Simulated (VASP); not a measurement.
Input of a VASP 6.6.1 run:

INCAR

```
PREC = Accurate
ENCUT = 400
EDIFF = 1E-6
ISMEAR = 0
SIGMA = 0.02
LREAL = F
LASPH = T
NELM = 120
ALGO = Normal
ISIF = 2
LWAVE = F
LCHARG = F
LDIPOL = T
IDIPOL = 3
DIPOL = 0.5 0.5 0.500
GGA = PE
IVDW = 12
NBANDS = 18
GGA_COMPAT = F
NELMDL = -8
```

File KPOINTS:

```
Automatic mesh
0
Gamma
  9 9 1
```

The input POSCAR:

```
Te2Pt
1.0
    4.0270000000      0.0000000000      0.0000000000
   -2.0135000000      3.4874843010      0.0000000000
    0.0000000000      0.0000000000     31.4383923286
Te Pt
2 1
Direct
    0.6666666667      0.3333333333      0.4575359966
    0.3333333333      0.6666666667      0.5424640034
    0.0000000000      0.0000000000      0.5000000000
```

Potentials or basis: VASP PAW PBE potentials, release 64 (Te, Pt).

Run with:

```bash
$ cat potpaw_PBE.64/Te/POTCAR potpaw_PBE.64/Pt/POTCAR > POTCAR
$ mpirun -np 1 vasp_std > vasp.out
```

(1) What does it give for the band gap on the k mesh?

(2) What does it give for the dispersion energy per atom?

(3) Estimate the largest force.

Results:

(1) 0.84 eV (least direct gap 0.92 eV).

(2) -0.340 eV.

(3) 0.490 eV/Å.

Caveat: spin-orbit coupling is left out, which moves the levels of the heavy elements.

Run time: the PBE+D3(BJ) single point behind this (3 atoms in its input) took 1.8 min on one MPI rank of Intel Xeon 8481C. The host was shared with other jobs.
